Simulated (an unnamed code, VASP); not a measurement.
This is a calculation of InP for the unnamed code.

Contents of input.yaml:

```yaml
crystal:
  lattice:
    - [0.0, 2.8706770916, 2.8706770916]
    - [2.8706770916, 0.0, 2.8706770916]
    - [2.8706770916, 2.8706770916, 0.0]
  atoms:
    - { symbol: In, position: [0.0, 0.0, 0.0] }
    - { symbol: P, position: [0.75, 0.75, 0.75] }
hamiltonian:
  xc: r2scanh
  pseudopotentials: { kind: paw }
kpoints:
  mp_grid: { grid: [4, 4, 4] }
scf:
  occupations: { method: fermi_dirac, width: 0.05 }
output:
  forces: true
  stress: true
  eigenvalues: true
```

Potentials or basis: unnamed-code PAW.

Launch:

```console
$ dft run input.yaml --threads 2 --pin off --max-ram 5632MiB --backend cpu --events-out ev --progress --plain --runs-dir out
```

Translate it to VASP 6.6.1. Potentials there: VASP PAW PBE potentials, release 64 (In_d, P).

As run (the cutoff follows the program's own potentials):

Contents of POSCAR:

```
InP
1.0
    0.0000000000      2.8706770916      2.8706770916
    2.8706770916      0.0000000000      2.8706770916
    2.8706770916      2.8706770916      0.0000000000
In P
1 1
Direct
    0.0000000000      0.0000000000      0.0000000000
    0.7500000000      0.7500000000      0.7500000000
```

The input INCAR.step1:

```
  PREC = Accurate
  ENCUT = 520
  EDIFF = 1E-5
  ISMEAR = -1
  SIGMA = 0.05
  LREAL = False
  LASPH = True
  NELM = 80
  ALGO = Normal
  ISIF = 2
  LWAVE = True
  NBANDS = 16
  GGA = PE
```

INCAR.step2

```
  PREC = Accurate
  ENCUT = 520
  EDIFF = 1E-6
  ISMEAR = -1
  SIGMA = 0.05
  LREAL = False
  LASPH = True
  NELM = 80
  ALGO = Normal
  ISIF = 2
  LWAVE = False
  LCHARG = True
  METAGGA = R2SCAN
  LHFCALC = True
  AEXX = 0.1
  LMIXTAU = True
  PRECFOCK = Normal
  LELF = True
  LVHAR = True
  NBANDS = 16
  ISTART = 1
```

KPOINTS

```
regular mesh
0
Gamma
  4 4 4
```

Potentials or basis: VASP PAW PBE potentials, release 64 (In_d, P).

Launch:

```bash
$ cat potpaw_PBE.64/In_d/POTCAR potpaw_PBE.64/P/POTCAR > POTCAR
$ cp INCAR.step1 INCAR
$ mpirun -np 1 vasp_std > vasp.out
$ cp INCAR.step2 INCAR
$ mpirun -np 1 vasp_std > vasp.out
```

Both were run:

|  | VASP | unnamed code | unnamed code less VASP |
| --- | --- | --- | --- |
| gap on the k mesh at the Fermi level (eV) | 2.07 | 2.04 | -0.030 |
| least direct gap on the mesh (eV) | 2.07 | 2.04 | -0.030 |
| pressure (GPa) | 6.6 | 6.9 | +0.28 |

VASP's potentials were made for PBE, not for r2SCANh.

The k mesh is coarse, so the values compare programs but aren't converged.

Time and hardware:

|  | unnamed code | VASP |
| --- | --- | --- |
| wall time | 11 s | not given |
| run on | 2 threads | 1 core |
| processor | Arm Neoverse V1 | Intel Xeon Platinum 8488C (Sapphire Rapids) |
| launch command | `dft run input.yaml --threads 2 --pin off --max-ram 5632MiB --backend cpu --events-out ev --progress --plain --runs-dir out` | `mpirun -np 1 vasp_std > vasp.out` |

Each run was timed once on a shared host, so it is rough. A run may also have computed things that aren't shown. The unnamed code was a development build. These times show the scale of the cost.
